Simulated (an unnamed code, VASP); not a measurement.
# Two plane-wave programs on Ti

Contents of INCAR:

```
ALGO     = Fast           # electronic algorithm
EDIFF    = 1E-6           # SCF threshold, eV
ENCUT    = 520            # plane-wave cutoff, eV
GGA      = CA             # functional
ISIF     = 2              # what is computed and relaxed
ISMEAR   = 0              # smearing method
LASPH    = True           # aspherical terms in the spheres
LCHARG   = False          # write CHGCAR
LREAL    = False          # projectors in reciprocal space
LWAVE    = False          # write WAVECAR
NBANDS   = 12             # bands
NELM     = 100            # most SCF steps
PREC     = Accurate       # precision mode
SIGMA    = 0.15           # smearing width, eV
```

The input KPOINTS:

```
k-points
0
Gamma
  20 20 20
```

POSCAR

```
Ti
1.0
    0.0000000000      2.0705527208      2.0005340298
    2.0355433753      0.0000000000      2.0005340298
    2.0355433753      2.0705527208      0.0000000000
Ti
1
Direct
    0.0000000000      0.0000000000      0.0000000000
```

Input for the unnamed code:

```yaml
crystal:
  lattice:
    - [0.0, 2.0705527208, 2.0005340298]
    - [2.0355433753, 0.0, 2.0005340298]
    - [2.0355433753, 2.0705527208, 0.0]
  atoms:
    - { symbol: Ti, position: [0.0, 0.0, 0.0] }
basis:
  ecutwfc: 520.0
kpoints:
  mp_grid: { grid: [20, 20, 20] }
hamiltonian:
  xc: lda
  pseudopotentials: { kind: paw, paw: { folder: soft_1 } }
scf:
  occupations: { method: gaussian, width: 0.15 }
output:
  forces: true
  stress: true
  eigenvalues: true
```

Change from the starting cell: normal strain along x +0.0175, normal strain along y +0.0350.

Alike in both runs: task single point; functional LDA; k mesh 20 × 20 × 20; occupations gaussian, width 0.15 eV; no spin polarisation.

|  | VASP | unnamed code |
| --- | --- | --- |
| version | VASP 6.6.1 | unnamed code |
| potentials or method | VASP PAW LDA potentials, release 64 (Ti_sv), cutoff 520 eV | scalar-relativistic, plane waves, PAW |
| valence electrons in the cell | 12 | 12 |

The unnamed code gave:

* gap on the k mesh at the Fermi level (eV): none
* pressure (GPa): -5.7
* traceless stress, the component that is largest in VASP (GPa): 0.56

Problem. Which values does VASP return?

Solution. gap on the k mesh at the Fermi level (eV): none; pressure (GPa): -6.3; traceless stress, the component that is largest in VASP (GPa): 0.56.

LDA's correlation is that of Perdew and Zunger in VASP and of Perdew and Wang (1992) in the unnamed code. A gap of «none» marks a metal or a gap that the smearing closes.

Cost of the runs:

- unnamed code: 5 s of wall time on 1 thread of an AMD EPYC 9R45 (Zen 5), started by `dft run input.yaml --threads 1 --pin off --max-ram 2048MiB --backend cpu --events-out ev --progress --plain --runs-dir out`.

Each time is that of a single run on a shared host, so it is rough. A run may also have computed things that aren't shown. The unnamed code was a development build.
